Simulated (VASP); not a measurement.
# NiMoIrPdW (Imm2) in VASP: single point with PBE

Aim: the single point of NiMoIrPdW with PBE.

Everything below comes from runs of VASP 6.6.1. Logs are shortened: lines on timing, memory, paths and dates and some standing lists are left out, and cuts for length are marked.

### 1 The cell of the first run

Symmetry: Imm2, No. 44, orthorhombic system. The conventional cell has a = 2.680 Å, b = 4.485 Å, c = 12.211 Å, α = 90.00°, β = 90.00°, γ = 90.00°. Ni (site symmetry mm2) has 1 Mo at 2.45 Å and 2 Pd at 2.57 Å and 2 Ni at 2.68 Å and 2 Ir at 2.75 Å and 4 W at 2.89 Å within 3.2 Å. Mo (site symmetry mm2) has 1 Ni at 2.45 Å and 2 Ir at 2.57 Å and 2 Mo at 2.68 Å and 2 Pd at 2.75 Å and 4 W at 2.88 Å within 3.2 Å. Pd (site symmetry mm2) has 2 Ni at 2.57 Å and 2 Pd at 2.68 Å and 2 Mo at 2.75 Å and 2 W at 2.83 Å and 4 Ir at 2.86 Å within 3.4 Å. Within 3.4 Å of Ir (site symmetry mm2) lie 2 Mo at 2.57 Å and 2 Ir at 2.68 Å and 2 Ni at 2.75 Å and 2 W at 2.80 Å and 4 Pd at 2.86 Å. Within 3.5 Å of W (site symmetry mm2) lie 2 W at 2.68 Å and 2 Ir at 2.80 Å and 2 Pd at 2.83 Å and 4 Mo at 2.88 Å and 4 Ni at 2.89 Å.

### 2 Single point, PBE, collinear spin, ferromagnetic start

The input, INCAR:

```
  PREC = Accurate
  ENCUT = 600
  EDIFF = 1E-6
  ISMEAR = 0
  SIGMA = 0.1
  LREAL = False
  LASPH = True
  NELM = 200
  ALGO = Normal
  ISIF = 2
  LWAVE = False
  LCHARG = False
  ISPIN = 2
  MAGMOM = 2 1 0 1 0
  LORBIT = 11
  LMAXMIX = 4
  GGA = PE
  NBANDS = 40
  GGA_COMPAT = False
```

The input, KPOINTS:

```
Automatic mesh
0
Gamma
  8 8 8
```

The input, POSCAR:

```
NiMoIrPdW
1.0
   -1.3400900722      2.2425688404      6.1052523005
    1.3400900722     -2.2425688404      6.1052523005
    1.3400900722      2.2425688404     -6.1052523005
Ni Mo Pd Ir W
1 1 1 1 1
Direct
    0.6005905028      0.6005905028      0.0000000000
    0.4000075260      0.4000075260      0.0000000000
    0.2031192822      0.7031192822      0.5000000000
    0.7974416372      0.2974416372      0.5000000000
    0.9988420419      0.9988420419      0.0000000000
```

Potentials or basis: VASP PAW PBE potentials, release 64 (Ni, Mo_sv, Pd, Ir, W_sv).

Launch:

```sh
> cat potpaw_PBE.64/Ni/POTCAR potpaw_PBE.64/Mo_sv/POTCAR potpaw_PBE.64/Pd/POTCAR potpaw_PBE.64/Ir/POTCAR potpaw_PBE.64/W_sv/POTCAR > POTCAR
> mpirun -np 1 vasp_std > vasp.out
```

OUTCAR:

```text
PREC = Accurate
   ENCUT = 600
   EDIFF = 1E-6
   ISMEAR = 0
   LREAL = False
   LASPH = True
   NELM = 200
   ISIF = 2
   ISPIN = 2
   LORBIT = 11
   GGA = PE

 ion  position               nearest neighbor table
   1  0.601  0.601  0.000-   2 2.45   3 2.57   3 2.57   4 2.75   4 2.75   5 2.89   5 2.89   5 2.89
                             5 2.89
   2  0.400  0.400  0.000-   1 2.45   4 2.57   4 2.57   3 2.75   3 2.75   5 2.88   5 2.88   5 2.88
                             5 2.88
   3  0.203  0.703  0.500-   1 2.57   1 2.57   2 2.75   2 2.75   5 2.83   5 2.83   4 2.86   4 2.86
                             4 2.86   4 2.86
   4  0.797  0.297  0.500-   2 2.57   2 2.57   1 2.75   1 2.75   5 2.80   5 2.80   3 2.86   3 2.86
                             3 2.86   3 2.86
   5  0.999  0.999  0.000-   4 2.80   4 2.80   3 2.83   3 2.83   2 2.88   2 2.88   2 2.88   2 2.88
                             1 2.89   1 2.89   1 2.89   1 2.89

  LATTYP: Found a body centered orthorhombic cell.
 ALAT       =     2.6801801444
 B/A-ratio  =     1.6734463503
 C/A-ratio  =     4.5558521977

  Lattice vectors:

 A1 = (  -1.3400900722,   2.2425688404,   6.1052523005)
 A2 = (   1.3400900722,  -2.2425688404,   6.1052523005)
 A3 = (   1.3400900722,   2.2425688404,  -6.1052523005)

Analysis of symmetry for initial positions (statically):
=====================================================================
 Subroutine PRICEL returns:
 Original cell was already a primitive cell.

 Routine SETGRP: Setting up the symmetry group for a
 body centered orthorhombic supercell.

 Subroutine GETGRP returns: Found  4 space group operations
 (whereof  4 operations were pure point group operations)
 out of a pool of  8 trial point group operations.

The static configuration has the point symmetry C_2v.

Analysis of symmetry for dynamics (positions and initial velocities):
=====================================================================
 Subroutine PRICEL returns:
 Original cell was already a primitive cell.

 Routine SETGRP: Setting up the symmetry group for a
 body centered orthorhombic supercell.

 Subroutine GETGRP returns: Found  4 space group operations
 (whereof  4 operations were pure point group operations)
 out of a pool of  8 trial point group operations.

The dynamic configuration has the point symmetry C_2v.

Analysis of structural, dynamic, and magnetic symmetry:
=====================================================================
 Subroutine PRICEL returns:
 Original cell was already a primitive cell.

 Routine SETGRP: Setting up the symmetry group for a
 body centered orthorhombic supercell.

[... 138 lines left out ...]
   IVDW    =     0    specifies the selected vdW correction
   LEPSILON=     F    determine dielectric tensor
   LRPA    =     F    only Hartree local field effects (RPA)
 spin polarized calculation
 Gauss-broadening in eV      SIGMA  =   0.10
  energy-cutoff  :      600.00
  volume of cell :       73.39
 maximum number of plane-waves:      2477
 NGX is ok and might be reduce to    54

 number of electron      57.0000000 magnetization       0.0013222

 Free energy of the ion-electron system (eV)
  ---------------------------------------------------
  ext. energy  EPLUGINS =         0.00000000
  ---------------------------------------------------
  free energy    TOTEN  =       -42.99620637 eV

  energy without entropy =      -42.97076574  energy(sigma->0) =      -42.98348605

 E-fermi :  10.3749     XC(G=0): -13.3151

 val. band max:       10.3640034194   @ k =   0.3750   0.2500   0.0000
 cond. band min:      10.3764604454   @ k =   0.2500   0.1250   0.1250
 fundamental gap:      0.0124570260
 Fermi energy:        10.3749092679

 spin component 1

 k-point     1 :       0.0000    0.0000    0.0000
  band No.  band energies     occupation
      1     -63.7536      1.00000
      2     -50.6084      1.00000
      3     -28.0440      1.00000
      4     -27.9277      1.00000
      5     -27.3571      1.00000
      6     -24.8004      1.00000
[... 1021 lines left out ...]
     39      18.1123      0.00000
     40      19.7746      0.00000

 [... further k-points ...]

 spin component 2

 k-point     1 :       0.0000    0.0000    0.0000
  band No.  band energies     occupation
      1     -63.7536      1.00000
      2     -50.6084      1.00000
      3     -28.0440      1.00000
      4     -27.9276      1.00000
      5     -27.3570      1.00000
      6     -24.8004      1.00000
[... 1021 lines left out ...]
     39      18.1124      0.00000
     40      19.7747      0.00000

 [... further k-points ...]
[... 5 lines left out ...]
  --------------------------------------------------------------------------------------
  -------------------------------------------------------------------------------------
  Total        1.1999091     -0.8156138     -0.0850047      0.0000000      0.0000000      0.0000000
  in kB       26.1948288    -17.8054018     -1.8557104      0.0000000      0.0000000      0.0000000
  external PRESSURE =       2.1779055 kB  Pullay stress =       0.0000000 kB

 VOLUME and BASIS-vectors are now :
 -----------------------------------------------------------------------------
  energy-cutoff  :      600.00
  volume of cell :       73.39
      direct lattice vectors                 reciprocal lattice vectors
    -1.340090072  2.242568840  6.105252301     0.000000000  0.222958596  0.081896697
     1.340090072 -2.242568840  6.105252301     0.373109249  0.000000000  0.081896697
     1.340090072  2.242568840 -6.105252301     0.373109249  0.222958596  0.000000000

 POSITION                                       TOTAL-FORCE (eV/Angst)
 -----------------------------------------------------------------------------------
      0.00000      0.00000      7.33351         0.000000     -0.000000     -0.053310
      0.00000      0.00000      4.88429        -0.000000     -0.000000      0.018348
      1.34009      0.00000      2.48019        -0.000000     -0.000000     -0.017019
     -0.00000      2.24257      3.63191         0.000000      0.000000     -0.071716
      0.00000      0.00000     12.19637        -0.000000      0.000000      0.123698
 -----------------------------------------------------------------------------------
    total drift:                                0.000001      0.000001     -0.000162

  FREE ENERGIE OF THE ION-ELECTRON SYSTEM (eV)
  ---------------------------------------------------
  free  energy   TOTEN  =       -42.9962063696 eV

  energy  without entropy=      -42.9707657397  energy(sigma->0) =      -42.98348605

 total charge

# of ion       s       p       d       tot
------------------------------------------
    1        0.464   0.446   8.314   9.225
    2        2.382   6.202   3.956  12.540
    3        0.553   0.610   8.481   9.644
    4        0.707   0.630   7.017   8.355
    5        2.388   6.270   3.268  11.926
--------------------------------------------------
tot          6.495  14.158  31.036  51.690

 magnetization (x)

# of ion       s       p       d       tot
------------------------------------------
    1        0.000  -0.000   0.001   0.001
    2       -0.000   0.000  -0.000  -0.000
    3        0.000   0.000   0.000   0.000
    4        0.000  -0.000   0.000   0.000
    5        0.000   0.000   0.000   0.000
--------------------------------------------------
tot          0.000   0.000   0.001   0.001
```

Run time: 1.8 h. Hardware: 1 thread of Intel Xeon 8259CL, shared host; peak memory 0.98 GiB.

What came out:

```
Free energy                                           : -42.9962 eV
Pressure                                              : 0.2 GPa
Largest force                                         : 0.124 eV/Å
Net moment                                            : 0.00 μB per cell
Valence electrons inside the program's atomic spheres : Ni 9.22; Mo 12.54; Pd 9.64; Ir 8.36; W 11.93
```

Forces on the atoms (eV/Å):
```
Ni   0.000  0.000 -0.053
Mo   0.000  0.000  0.018
Pd   0.000  0.000 -0.017
Ir   0.000  0.000 -0.072
W    0.000  0.000  0.124
```

Caveat: the moments typed at the start vanished in this run; spin-orbit coupling is left out, which moves the levels of the heavy elements.
